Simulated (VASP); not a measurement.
# LiH21O11 in VASP: further runs

Runs on LiH21O11. Level: r2SCAN+D3(BJ). Tasks: single point.

Everything below comes from runs of VASP 6.6.1. Logs are shortened: lines on timing, memory, paths and dates and some standing lists are left out, and cuts for length are marked.

**1. The cell of the first run**

The cell holds a disordered packing, 33 atoms: a = 7.007 Å, b = 7.007 Å, c = 7.007 Å, α = 90.00°, β = 90.00°, γ = 90.00°.

**2. Single point, r2SCAN+D3(BJ)**

Contents of POSCAR:

```
LiH21O11
1.0
    7.0067960000      0.0000000000      0.0000000000
    0.0000000000      7.0067960000      0.0000000000
    0.0000000000      0.0000000000      7.0067960000
O H Li
11 21 1
Direct
    0.0874579480      0.6352261433      0.6780559902
    0.7764604535      0.3586803441      0.0776103657
    0.2827112421      0.8456932384      0.2166468098
    0.4745250183      0.6648259775      0.9218050590
    0.8728811286      0.9048643631      0.2172604997
    0.1696210365      0.3073016540      0.9294262313
    0.8774195795      0.0643660812      0.7828970617
    0.6366533291      0.8763920057      0.5676488940
    0.2179883644      0.3862250307      0.3455787781
    0.5170694280      0.3333335236      0.6319436159
    0.2083548601      0.0343095475      0.5754270568
    0.1192984639      0.5689048176      0.5565025726
    0.1367529467      0.7689819998      0.6622142274
    0.8262549673      0.4843726005      0.1267911896
    0.7484305237      0.3704260835     -0.0638380224
    0.2557088861      0.9793349200      0.1631987002
    0.3575528672      0.7816554100      0.1177571032
    0.3617630655      0.5883002730      0.8963726074
    0.5554179114      0.6665528724      0.8035912563
    0.8238572951      0.9961186254      0.1343410026
    0.9866706552      0.8519157686      0.1565337424
    0.1638552057      0.4051637867      0.8283672024
    0.0440144112      0.2620741349      0.9423993506
    0.7839103636     -0.0289147850      0.7422508091
    0.9667471409      0.0703888054      0.6697212249
    0.5075786422      0.9277706958      0.5695042356
    0.6741026854      0.8921195936      0.4353202234
    0.2039876714      0.3978423234      0.2061998094
    0.2006480565      0.2528830581      0.3812726958
    0.4519469384      0.3363591576      0.5072218458
    0.6514104307      0.3154794288      0.5976768840
    0.2082121415     -0.0350516841      0.4615376272
    0.3024920377      0.1620854953      0.7477169308
```

Contents of INCAR.step1:

```
PREC = Accurate ; ENCUT = 720
ISMEAR = -1 ; SIGMA = 0.02
LREAL = Auto ; LASPH = T
NELM = 120 ; NBANDS = 67
GGA = PE ; ALGO = Normal
EDIFF = 1E-5 ; LWAVE = T
LCHARG = F ; GGA_COMPAT = F
```

Contents of INCAR.step2:

```
PREC = Accurate ; ENCUT = 720
EDIFF = 1E-6 ; ISMEAR = -1
SIGMA = 0.02 ; LREAL = Auto
LASPH = T ; NELM = 120
ALGO = Normal ; ISIF = 2
LWAVE = F ; LCHARG = F
METAGGA = R2SCAN ; LMIXTAU = T
IVDW = 12 ; VDW_S6 = 1.0
VDW_S8 = 0.78981345 ; VDW_A1 = 0.49484001
VDW_A2 = 5.73083694 ; NBANDS = 67
ISTART = 1 ; GGA_COMPAT = F
```

Contents of KPOINTS:

```
regular mesh
0
Gamma
  1 1 1
```

Potentials or basis: VASP PAW PBE potentials, release 64 (O, H, Li_sv).

Started as:

```bash
$ cat potpaw_PBE.64/O/POTCAR potpaw_PBE.64/H/POTCAR potpaw_PBE.64/Li_sv/POTCAR > POTCAR
$ cp INCAR.step1 INCAR
$ mpirun -np 1 vasp_gam > vasp.out
$ cp INCAR.step2 INCAR
$ mpirun -np 1 vasp_gam > vasp.out
```

OUTCAR:

```text
PREC = Accurate
   ENCUT = 720
   EDIFF = 1E-6
   ISMEAR = -1
   LREAL = Auto
   LASPH = T
   NELM = 120
   ISIF = 2
   METAGGA = R2SCAN
   IVDW = 12
   ISTART = 1
 IVDW          = 12

 ion  position               nearest neighbor table
   1  0.087  0.635  0.678-  12 1.00  13 1.00
   2  0.776  0.359  0.078-  14 1.01  15 1.01
   3  0.283  0.846  0.217-  17 0.98  16 1.03
   4  0.475  0.665  0.922-  18 0.97  19 1.00
   5  0.873  0.905  0.217-  20 0.93  21 0.98
   6  0.170  0.307  0.929-  23 0.94  22 0.99  33 1.88
   7  0.877  0.064  0.783-  24 0.97  25 1.01
   8  0.637  0.876  0.568-  27 0.97  26 0.97
   9  0.218  0.386  0.346-  29 0.97  28 0.98
  10  0.517  0.333  0.632-  31 0.98  30 0.99  33 2.09
  11  0.208  0.034  0.575-  32 0.93  33 1.64
  12  0.119  0.569  0.557-   1 1.00
  13  0.137  0.769  0.662-   1 1.00
  14  0.826  0.484  0.127-   2 1.01
  15  0.748  0.370  0.936-   2 1.01
  16  0.256  0.979  0.163-   3 1.03
  17  0.358  0.782  0.118-   3 0.98
[... 13 lines left out ...]
  31  0.651  0.315  0.598-  10 0.98
  32  0.208  0.965  0.462-  11 0.93
  33  0.302  0.162  0.748-  11 1.64   6 1.88  10 2.09

  LATTYP: Found a simple cubic cell.
 ALAT       =     7.0067960000

  Lattice vectors:

 A1 = (   7.0067960000,   0.0000000000,   0.0000000000)
 A2 = (   0.0000000000,   7.0067960000,   0.0000000000)
 A3 = (   0.0000000000,   0.0000000000,   7.0067960000)

Analysis of symmetry for initial positions (statically):
=====================================================================
 Subroutine PRICEL returns:
 Original cell was already a primitive cell.

 Routine SETGRP: Setting up the symmetry group for a
 simple cubic supercell.

 Subroutine GETGRP returns: Found  1 space group operations
 (whereof  1 operations were pure point group operations)
 out of a pool of 48 trial point group operations.

The static configuration has the point symmetry C_1 .

Analysis of symmetry for dynamics (positions and initial velocities):
=====================================================================
 Subroutine PRICEL returns:
 Original cell was already a primitive cell.

 Routine SETGRP: Setting up the symmetry group for a
 simple cubic supercell.

 Subroutine GETGRP returns: Found  1 space group operations
 (whereof  1 operations were pure point group operations)
 out of a pool of 48 trial point group operations.

The dynamic configuration has the point symmetry C_1 .

 Subroutine INISYM returns: Found  1 space group operations
 (whereof  1 operations are pure point group operations),
 and found     1 'primitive' translations

----------------------------------------------------------------------------------------

                                     Primitive cell

  volume of cell :     344.0000

  direct lattice vectors                    reciprocal lattice vectors
     7.006796000  0.000000000  0.000000000     0.142718584  0.000000000  0.000000000
     0.000000000  7.006796000  0.000000000     0.000000000  0.142718584  0.000000000
     0.000000000  0.000000000  7.006796000     0.000000000  0.000000000  0.142718584

  length of vectors
     7.006796000  7.006796000  7.006796000     0.142718584  0.142718584  0.142718584

  position of ions in fractional coordinates (direct lattice)
     0.087457948  0.635226143  0.678055990
     0.776460454  0.358680344  0.077610366
     0.282711242  0.845693238  0.216646810
     0.474525018  0.664825978  0.921805059
     0.872881129  0.904864363  0.217260500
     0.169621036  0.307301654  0.929426231
[... 25 lines left out ...]
     0.208212141  0.964948316  0.461537627
     0.302492038  0.162085495  0.747716931

  ion indices of the primitive-cell ions
   primitive index   ion index
                 1           1
                 2           2
                 3           3
                 4           4
                 5           5
                 6           6
[... 25 lines left out ...]
                32          32
                33          33

----------------------------------------------------------------------------------------

 KPOINTS: regular mesh

Automatic generation of k-mesh.
 Grid dimensions read from file:
 generate k-points for:    1    1    1

 Generating k-lattice:

  Cartesian coordinates                     Fractional coordinates (reciprocal lattice)
     0.142718584  0.000000000  0.000000000     1.000000000  0.000000000  0.000000000
     0.000000000  0.142718584  0.000000000     0.000000000  1.000000000  0.000000000
     0.000000000  0.000000000  0.142718584     0.000000000  0.000000000  1.000000000

  Length of vectors
     0.142718584  0.142718584  0.142718584

  Shift w.r.t. Gamma in fractional coordinates (k-lattice)
     0.000000000  0.000000000  0.000000000

 Subroutine IBZKPT returns following result:
 ===========================================

 Found      1 irreducible k-points:

 Following reciprocal coordinates:
            Coordinates               Weight
  0.000000  0.000000  0.000000      1.000000
   k-points           NKPTS =      1   k-points in BZ     NKDIM =      1   number of bands    NBANDS=     67
   number of dos      NEDOS =    301   number of ions     NIONS =     33
   total plane-waves  NPLWV = 262144
   dimension x,y,z NGX =    64 NGY =   64 NGZ =   64
   dimension x,y,z NGXF=   128 NGYF=  128 NGZF=  128
   ions per type =              11  21   1
   NGX,Y,Z   is equivalent  to a cutoff of  15.18, 15.18, 15.18 a.u.
   NGXF,Y,Z  is equivalent  to a cutoff of  30.37, 30.37, 30.37 a.u.
 SYSTEM =  unknown system
   PREC   = accura    normal or accurate (medium, high low for compatibility)
   ISTART =      1    job   : 0-new  1-cont  2-samecut
   ICHARG =      0    charge: 1-file 2-atom 10-const
   ISPIN  =      1    spin polarized calculation?
   LNONCOLLINEAR =      F non collinear calculations
   LSORBIT =      F    spin-orbit coupling
   LASPH  =      T    aspherical Exc in radial PAW
   ENCUT  =  720.0 eV  52.92 Ry    7.27 a.u.  15.33 15.33 15.33*2*pi/ulx,y,z
   NELM   =    120;   NELMIN=  2; NELMDL=  0     # of ELM steps
   EDIFF  = 0.1E-05   stopping-criterion for ELM
   LREAL  =      T    real-space projection
   EDIFFG = 0.1E-04   stopping-criterion for IOM
   NSW    =      0    number of steps for IOM
   IBRION =     -1    ionic relax: 0-MD 1-quasi-New 2-CG
   NFREE  =      0    steps in history (QN), initial steepest desc. (CG)
   ISIF   =      2    stress and relaxation
   ISYM   =      2    0-nonsym 1-usesym 2-fastsym
   POTIM  = 0.5000    time-step for ionic-motion
   TEBEG  =    0.0;   TEEND  =   0.0 temperature during run
   PSTRESS=    0.0 pullay stress
   NELECT =      90.0000    total number of electrons
   NUPDOWN=      -1.0000    fix difference up-down
   EMIN   =  10.00;   EMAX   =-10.00  energy-range for DOS
   EFERMI =   0.00;   METHOD = LEGACY
   ISMEAR =    -1;   SIGMA  =   0.02  broadening in eV -4-tet -1-fermi 0-gaus
   EFERMI_NEDOS =   21; number of points for ismear=-14 and -15
   IALGO  =     38    algorithm
   IMIX   =      4    mixing-type and parameters
     AMIX     =   0.40;   BMIX     =  1.00
     AMIX_MAG =   1.60;   BMIX_MAG =  1.00
  volume/ion in A,a.u.               =      10.42        70.35
  Fermi-wavevector in a.u.,A,eV,Ry     =   1.047055  1.978647 14.916398  1.096324
  Thomas-Fermi vector in A             =   2.181919
   LORBIT       =      0    0 simple, 1 ext, 2 COOP (PROOUT), +10 PAW based schemes
   METAGGA = R2SCAN    functional components
   LHFCALC =     F    Hartree Fock is set to
   AEXX    =    0.0000 exact exchange contribution
   IVDW    =    12    specifies the selected vdW correction
   LEPSILON=     F    determine dielectric tensor
   LRPA    =     F    only Hartree local field effects (RPA)
 non-spin polarized calculation
  energy-cutoff  :      720.00
  volume of cell :      344.00
 maximum number of plane-waves:      7602
 NGX is ok and might be reduce to    64

 number of electron      90.0000004 magnetization

 Free energy of the ion-electron system (eV)
  ---------------------------------------------------
  ext. energy  EPLUGINS =         0.00000000
  ---------------------------------------------------
  free energy    TOTEN  =      -172.68585474 eV

  energy without entropy =     -172.68585474  energy(sigma->0) =     -172.68585474

 E-fermi :  -2.6926     XC(G=0):  -7.0502

 val. band max:       -3.3432975512   @ k =   0.0000   0.0000   0.0000
 cond. band min:       0.8553301775   @ k =   0.0000   0.0000   0.0000
 fundamental gap:      4.1986277287
 Fermi energy:        -2.6925588936

 k-point     1 :       0.0000    0.0000    0.0000
  band No.  band energies     occupation
      1     -47.6275      2.00000
      2     -24.8361      2.00000
      3     -24.0496      2.00000
      4     -23.7331      2.00000
      5     -23.5906      2.00000
      6     -23.5463      2.00000
[... 49 lines left out ...]
     56       6.0353      0.00000
     57       6.4435      0.00000
 [bands above 57 left out]

------------------------ aborting loop because EDIFF is reached ----------------------------------------

 Edisp (eV)   -0.58658

 E8    (eV) :    -0.0922

  FORCE on cell =-STRESS in cart. coord.  units (eV):
  Direction    XX          YY          ZZ          XY          YZ          ZX
  --------------------------------------------------------------------------------------
  -------------------------------------------------------------------------------------
  Total      -1.75299    -5.03756    -5.72529     0.81702     2.72029     2.12833
  in kB      -8.16453   -23.46238   -26.66550     3.80527    12.66973     9.91270
  external pressure =      -19.43 kB  Pullay stress =        0.00 kB

 VOLUME and BASIS-vectors are now :
 -----------------------------------------------------------------------------
  energy-cutoff  :      720.00
  volume of cell :      344.00
      direct lattice vectors                 reciprocal lattice vectors
     7.006796000  0.000000000  0.000000000     0.142718584  0.000000000  0.000000000
     0.000000000  7.006796000  0.000000000     0.000000000  0.142718584  0.000000000
     0.000000000  0.000000000  7.006796000     0.000000000  0.000000000  0.142718584

 POSITION                                       TOTAL-FORCE (eV/Angst)
 -----------------------------------------------------------------------------------
      0.61280      4.45090      4.75100         0.805645     -0.018012     -0.753511
      5.44050      2.51320      0.54380         0.497006      1.177564     -1.034527
      1.98090      5.92560      1.51800        -0.726924      2.226045     -1.004670
      3.32490      4.65830      6.45890         0.600704      0.080057     -0.791476
      6.11610      6.34020      1.52230         0.910376     -1.562068      1.198524
      1.18850      2.15320      6.51230         2.005311      0.937646     -0.585143
[... 25 lines left out ...]
      1.45890      6.76120      3.23390        -0.055029     -0.945180     -1.279006
      2.11950      1.13570      5.23910         1.060724      0.292392      0.545504
 -----------------------------------------------------------------------------------
    total drift:                                0.015191      0.000424     -0.011612

  FREE ENERGIE OF THE ION-ELECTRON SYSTEM (eV)
  ---------------------------------------------------
  free  energy   TOTEN  =      -173.2724360448 eV

  energy  without entropy=     -173.2724360448  energy(sigma->0) =     -173.27243604
```

Run time: 5.6 min. Hardware: 1 thread of Intel Xeon (Emerald Rapids), shared host; peak memory 0.64 GiB.

Results:

```
Free energy                : -173.2724 eV
Pressure                   : -1.9 GPa
Largest force              : 2.548 eV/Å
Band gap on the k mesh     : 4.20 eV
Dispersion energy per atom : -0.018 eV
```

Forces on the atoms (eV/Å):
```
O    0.806 -0.018 -0.754
O    0.497  1.178 -1.035
O   -0.727  2.226 -1.005
O    0.601  0.080 -0.791
O    0.910 -1.562  1.199
O    2.005  0.938 -0.585
O    0.976  0.806 -0.462
O   -0.776 -0.133 -0.183
O    0.104  0.227 -0.393
O    0.137 -0.192 -0.706
O   -0.303  0.235  0.342
H   -0.197  0.644  0.635
H   -0.409 -0.899  0.058
H   -0.935 -1.476 -1.028
H    0.386  0.178  2.168
H    0.647 -2.313  0.748
H    0.280  0.220 -0.039
H    0.536  0.210 -0.453
H   -1.189 -0.035  1.099
H   -0.622  1.462 -1.496
H   -0.414  0.218  0.361
H   -0.545  0.321  0.488
H   -2.026 -0.638  0.212
H   -0.246 -0.044 -0.353
H   -0.270 -0.374  1.023
H   -0.194 -0.102  0.065
H    0.537 -0.282 -0.009
H    0.123 -0.297  0.747
H   -0.278 -0.128  0.127
H    0.133  0.350  0.356
H   -0.554 -0.149  0.396
H   -0.055 -0.945 -1.279
Li   1.061  0.292  0.546
```

Caveat: the k points lie up to 0.90 Å⁻¹ apart; the PAW data sets were made with another functional, which shifts forces and pressure a little.

**3. Single point, r2SCAN+D3(BJ)**

Contents of POSCAR:

```
LiH21O11
1.0
    7.0067960000      0.0000000000      0.0000000000
    0.0000000000      7.0067960000      0.0000000000
    0.0000000000      0.0000000000      7.0067960000
O H Li
11 21 1
Direct
    0.0893132896      0.6324716746      0.6779989028
    0.7763320068      0.3601788892      0.0817920202
    0.2786009469      0.8502031456      0.2205572989
    0.4770796809      0.6677374366      0.9234748664
    0.8747221983      0.9096026201      0.2174888494
    0.1653822946      0.3092854423      0.9229468076
    0.8777478322      0.0633955948      0.7796858935
    0.6386228456      0.8746936546      0.5604130618
    0.2149341868      0.3825857068      0.3477338287
    0.5188248666      0.3335333296      0.6321434219
    0.2098248615      0.0343238193      0.5718590922
    0.1400640178      0.5468833401      0.5835192005
    0.1400497460      0.7589488833      0.6735460830
    0.8018929051      0.4836732795      0.1204116689
    0.7421509061      0.3695697720     -0.0430011092
    0.2675259848      0.9692304443      0.1753155080
    0.3708970548      0.7785013293      0.1421191655
    0.3553978166      0.6052837845      0.8887514350
    0.5437720750      0.6738172483      0.8101420392
    0.8225728279      1.0076645588      0.1297311924
    0.9933498849      0.8666871420      0.1580180157
    0.1543929636      0.3954018356      0.8153798113
    0.0371211036      0.2448908174      0.9460672182
    0.8024352357     -0.0383342115      0.7157194244
    0.9671610248      0.0780242496      0.6754156964
    0.4897959067      0.8776764730      0.5870443495
    0.6594169432      0.8825859922      0.4257580783
    0.1940259143      0.4042361159      0.2062283532
    0.2020038831      0.2435492627      0.3841984268
    0.4418281908      0.3369871194      0.5195527314
    0.6436465397      0.2885627040      0.6044274730
    0.2002199008     -0.0264172098      0.4471230503
    0.3103558317      0.1617429707      0.7564655800
```

Contents of INCAR.step1:

```
SYSTEM = LiH21O11
ALGO     = Normal         ! electronic algorithm
EDIFF    = 1E-5           ! SCF threshold, eV
ENCUT    = 720            ! plane-wave cutoff, eV
GGA      = PE             ! functional
GGA_COMPAT= .False.      
ISMEAR   = -1             ! smearing method
LASPH    = .True.         ! aspherical terms in the spheres
LCHARG   = .False.        ! write CHGCAR
LREAL    = Auto         
LWAVE    = .True.         ! write WAVECAR
NBANDS   = 67             ! bands
NELM     = 120            ! most SCF steps
PREC     = Accurate       ! precision mode
SIGMA    = 0.02           ! smearing width, eV
```

Contents of INCAR.step2:

```
SYSTEM = LiH21O11
ALGO     = Normal         ! electronic algorithm
EDIFF    = 1E-6           ! SCF threshold, eV
ENCUT    = 720            ! plane-wave cutoff, eV
GGA_COMPAT= .False.      
ISIF     = 2              ! what is computed and relaxed
ISMEAR   = -1             ! smearing method
ISTART   = 1            
IVDW     = 12             ! dispersion correction
LASPH    = .True.         ! aspherical terms in the spheres
LCHARG   = .False.        ! write CHGCAR
LMIXTAU  = .True.       
LREAL    = Auto         
LWAVE    = .False.        ! write WAVECAR
METAGGA  = R2SCAN         ! meta-GGA
NBANDS   = 67             ! bands
NELM     = 120            ! most SCF steps
PREC     = Accurate       ! precision mode
SIGMA    = 0.02           ! smearing width, eV
VDW_A1   = 0.49484001   
VDW_A2   = 5.73083694   
VDW_S6   = 1.0          
VDW_S8   = 0.78981345
```

Contents of KPOINTS:

```
k-points
0
Gamma
  1 1 1
  0 0 0
```

Potentials or basis: VASP PAW PBE potentials, release 64 (O, H, Li_sv).

Started as:

```bash
$ cat potpaw_PBE.64/O/POTCAR potpaw_PBE.64/H/POTCAR potpaw_PBE.64/Li_sv/POTCAR > POTCAR
$ cp INCAR.step1 INCAR
$ mpirun -np 1 vasp_gam > vasp.out
$ cp INCAR.step2 INCAR
$ mpirun -np 1 vasp_gam > vasp.out
```

Run time: 4.3 min. Hardware: 1 thread of Intel Xeon 8481C, shared host; peak memory 0.64 GiB.

It converged, with:

```yaml
Free_energy: -172.6645 eV
Pressure: -0.2 GPa
Largest_force: 4.899 eV/Å
Band_gap_on_the_k_mesh: 4.04 eV
Dispersion_energy_per_atom: -0.018 eV
```

Forces on the atoms (eV/Å):
```
O   -0.588 -1.423  1.301
O    0.677 -2.534  2.508
O    0.546 -4.709  1.233
O   -2.431 -0.480  2.112
O   -0.300  0.791 -0.895
O   -0.850 -1.197  0.747
O   -0.666 -0.306 -0.106
O   -3.353 -0.418  1.525
O   -0.080 -0.655 -0.888
O   -0.860  0.296  1.476
O   -0.078 -0.216 -0.761
H    0.235  0.589 -1.107
H    0.476  0.836 -0.715
H    0.366  2.247  0.876
H   -1.116  0.150 -3.377
H    0.018  4.156 -1.899
H   -0.316  0.621  0.126
H    0.870  0.448  0.155
H    1.567  0.117 -2.300
H    0.554 -0.782  0.593
H   -0.455  0.018  0.335
H   -0.906  0.706  0.250
H    1.219  1.083 -0.591
H   -0.376  0.444  0.595
H    1.236  0.192 -0.239
H    2.886  0.342 -1.110
H    0.147 -0.089 -0.618
H    0.277 -0.743  1.908
H   -0.180  1.196 -0.372
H   -0.002  0.171 -1.092
H    0.643 -0.479 -0.355
H    0.060 -0.096  0.871
Li   0.781 -0.273 -0.183
```

Stress tensor (GPa, compression positive):
```
-2.12  0.28  0.07
 0.28  0.50  0.42
 0.07  0.42  1.11
```

Levels at points of the mesh, in eV from the valence-band top:
| k point | band 42 | band 43 | band 44 | band 45 | band 46 | band 47 | band 48 | band 49 |
| --- | --- | --- | --- | --- | --- | --- | --- | --- |
| (0.00, 0.00, 0.00) | -1.19 | -0.92 | -0.32 | 0.00 | 4.04 | 6.67 | 7.08 | 7.32 |

Caveat: the k points lie up to 0.90 Å⁻¹ apart; the atoms stand as in a frame of molecular dynamics; the PAW data sets were made with another functional, which shifts forces and pressure a little.

(Part 1 of 2 ends here.)
